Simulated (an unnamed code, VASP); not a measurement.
KScSe2 in VASP and in the unnamed code

Contents of INCAR:

```
SYSTEM = KScSe2
PREC = Accurate
ENCUT = 520
EDIFF = 1E-6
ISMEAR = 0
SIGMA = 0.01
LREAL = .FALSE.
LASPH = .TRUE.
NELM = 80
ALGO = Normal
ISIF = 2
LWAVE = .FALSE.
LCHARG = .FALSE.
GGA = PE
NBANDS = 42
```

Contents of KPOINTS:

```
regular mesh
0
G
  6 6 2
  0 0 0
```

Contents of POSCAR:

```
KScSe2
1.0
    4.1996464522      0.0000000000      0.0000000000
    0.0000000000      4.1996464522      0.0000000000
    0.0000000000      0.0000000000     12.3132095529
K Se Sc
2 4 2
Direct
    0.5000000000      0.0000000000      0.8865522386
    0.0000000000      0.5000000000      0.1134477614
    0.5000000000      0.0000000000      0.1768814500
    0.0000000000      0.5000000000      0.3986537621
    0.5000000000      0.0000000000      0.6013462379
    0.0000000000      0.5000000000      0.8231185500
    0.5000000000      0.0000000000      0.3757825648
    0.0000000000      0.5000000000      0.6242174352
```

Input for the unnamed code:

```yaml
crystal:
  lattice:
    - [4.1996464522, 0.0, 0.0]
    - [0.0, 4.1996464522, 0.0]
    - [0.0, 0.0, 12.3132095529]
  atoms:
    - { symbol: K, position: [0.5, 0.0, 0.8865522386] }
    - { symbol: Se, position: [0.5, 0.0, 0.17688145] }
    - { symbol: K, position: [0.0, 0.5, 0.1134477614] }
    - { symbol: Se, position: [0.0, 0.5, 0.3986537621] }
    - { symbol: Sc, position: [0.5, 0.0, 0.3757825648] }
    - { symbol: Se, position: [0.5, 0.0, 0.6013462379] }
    - { symbol: Sc, position: [0.0, 0.5, 0.6242174352] }
    - { symbol: Se, position: [0.0, 0.5, 0.82311855] }
kpoints:
  mp_grid: { grid: [6, 6, 2] }
hamiltonian:
  xc: pbe
scf:
  occupations: { method: fixed }
  n_extra_bands: 6
output:
  forces: true
  stress: true
  eigenvalues: true
```

Alike in both runs: task single point; functional PBE; k mesh 6 × 6 × 2; no spin polarisation.

|  | VASP | unnamed code |
| --- | --- | --- |
| version | VASP 6.6.1 | unnamed code |
| potentials or method | VASP PAW PBE potentials, release 64 (K_sv, Se, Sc_sv) | plane waves, PAW |
| plane-wave cutoff (eV) | 520 | 420 |
| occupations | gaussian, width 0.01 eV | fixed |
| valence electrons in the cell | 64 | 104 |

The unnamed code gave:

```
gap on the k mesh at the Fermi level (eV) : 0.41
pressure (GPa)                            : 0.0
rms of the force components (eV/Å)        : 0.000
```

**Question.** Which values does VASP return?

**Answer.** gap on the k mesh at the Fermi level (eV): 0.40; pressure (GPa): 0.1; rms of the force components (eV/Å): 0.010.

VASP's potentials hold 64 valence electrons a cell and the unnamed code's 104, so a difference there can come from the potentials and not from the codes.

Cost of the runs:

|  | VASP | unnamed code |
| --- | --- | --- |
| wall time | not given | 7.2 s |
| run on | 1 core | 2 threads |
| processor | Intel Xeon 6975P-C (Granite Rapids) | Arm Neoverse V1 |
| launch command | `mpirun -np 1 vasp_std > vasp.out` | `dft run input.yaml --threads 2 --pin off --max-ram 3686MiB --backend cpu --events-out ev --progress --plain --runs-dir out` |

Each time is that of a single run on a shared host, so it is rough. A time includes anything else that the run computed. The unnamed code was a development build.
